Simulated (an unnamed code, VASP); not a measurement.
## SiNi3 in VASP and in the unnamed code

File INCAR:

```
PREC = Accurate
ENCUT = 520
EDIFF = 1E-6
ISMEAR = 0
SIGMA = 0.15
LREAL = F
LASPH = T
NELM = 80
ALGO = Fast
ISIF = 2
LWAVE = F
LCHARG = F
GGA = PE
NBANDS = 63
```

The input KPOINTS:

```
Automatic mesh
0
Gamma
  13 13 5
```

File POSCAR:

```
SiNi3
1.0
    0.0000000000     -3.5062596265      0.0000000000
    0.0000000000      0.0000000000     -3.5062596265
   12.5187788796      0.0000000000      0.0000000000
Si Ni
3 9
Direct
    1.0000000000      1.0000000000      0.2100459983
    1.0000000000      1.0000000000      0.4901260013
    1.0000000000      1.0000000000      0.7702060043
    0.5000000000      0.5000000000      0.7702060043
    0.5000000000      0.5000000000      0.2100459983
    0.5000000000      0.5000000000      0.4901260013
    0.0000000000      0.5000000000      0.0700059968
    0.0000000000      0.5000000000      0.3500859998
    0.0000000000      0.5000000000      0.6301660028
    0.5000000000      1.0000000000      0.0700059968
    0.5000000000      1.0000000000      0.3500859998
    0.5000000000      1.0000000000      0.6301660028
```

Input for the unnamed code:

```yaml
crystal:
  lattice:
    - [0.0, -3.5062596265, 0.0]
    - [0.0, 0.0, -3.5062596265]
    - [12.5187788796, 0.0, 0.0]
  atoms:
    - { symbol: Si, position: [1.0, 1.0, 0.2100459983] }
    - { symbol: Si, position: [1.0, 1.0, 0.4901260013] }
    - { symbol: Si, position: [1.0, 1.0, 0.7702060043] }
    - { symbol: Ni, position: [0.5, 0.5, 0.7702060043] }
    - { symbol: Ni, position: [0.5, 0.5, 0.2100459983] }
    - { symbol: Ni, position: [0.5, 0.5, 0.4901260013] }
    - { symbol: Ni, position: [0.0, 0.5, 0.0700059968] }
    - { symbol: Ni, position: [0.0, 0.5, 0.3500859998] }
    - { symbol: Ni, position: [0.0, 0.5, 0.6301660028] }
    - { symbol: Ni, position: [0.5, 1.0, 0.0700059968] }
    - { symbol: Ni, position: [0.5, 1.0, 0.3500859998] }
    - { symbol: Ni, position: [0.5, 1.0, 0.6301660028] }
basis:
  ecutwfc: 420
kpoints:
  mp_grid: { grid: [13, 13, 5] }
hamiltonian:
  xc: pbe
scf:
  occupations: { method: gaussian, width: 0.15 }
output:
  forces: true
  stress: true
  eigenvalues: true
```

Alike in both runs: task single point; functional PBE; k mesh 13 × 13 × 5; occupations gaussian, width 0.15 eV; no spin polarisation.

|  | VASP | unnamed code |
| --- | --- | --- |
| version | VASP 6.6.1 | unnamed code |
| potentials or method | VASP PAW PBE potentials, release 64 (Si, Ni) | scalar-relativistic, plane waves, PAW |
| plane-wave cutoff (eV) | 520 | 420 |
| valence electrons in the cell | 102 | 174 |

VASP gave:

| Quantity | Value |
| --- | --- |
| gap on the k mesh at the Fermi level (eV) | none |
| pressure (GPa) | -4.2 |
| traceless stress, the component that is largest in VASP (GPa) | -0.81 |
| rms of the force components (eV/Å) | 0.240 |

Question: What did the unnamed code give for the same quantities?

Answer: gap on the k mesh at the Fermi level (eV): none; pressure (GPa): -4.3; traceless stress, the component that is largest in VASP (GPa): -0.80; rms of the force components (eV/Å): 0.240.

Atom by atom the forces differ by 0.005 eV/Å (rms over components). A gap of «none» marks a metal or a gap that the smearing closes. VASP's potentials hold 102 valence electrons a cell and the unnamed code's 174, so a difference there can come from the potentials and not from the codes.

Run times:

|  | VASP | unnamed code |
| --- | --- | --- |
| wall time | not given | 41 s |
| run on | 1 core | 2 threads |
| processor | Intel Xeon 8259CL | Intel Xeon 6975P-C (Granite Rapids) |
| launch command | `mpirun -np 1 vasp_std > vasp.out` | `dft run input.yaml --threads 2 --pin off --max-ram 5120MiB --backend cpu --events-out ev --progress --plain --runs-dir out` |

Each run was timed once on a shared host, so it is rough. A run may also have computed things that aren't shown. The unnamed code was a development build. These times show the scale of the cost.
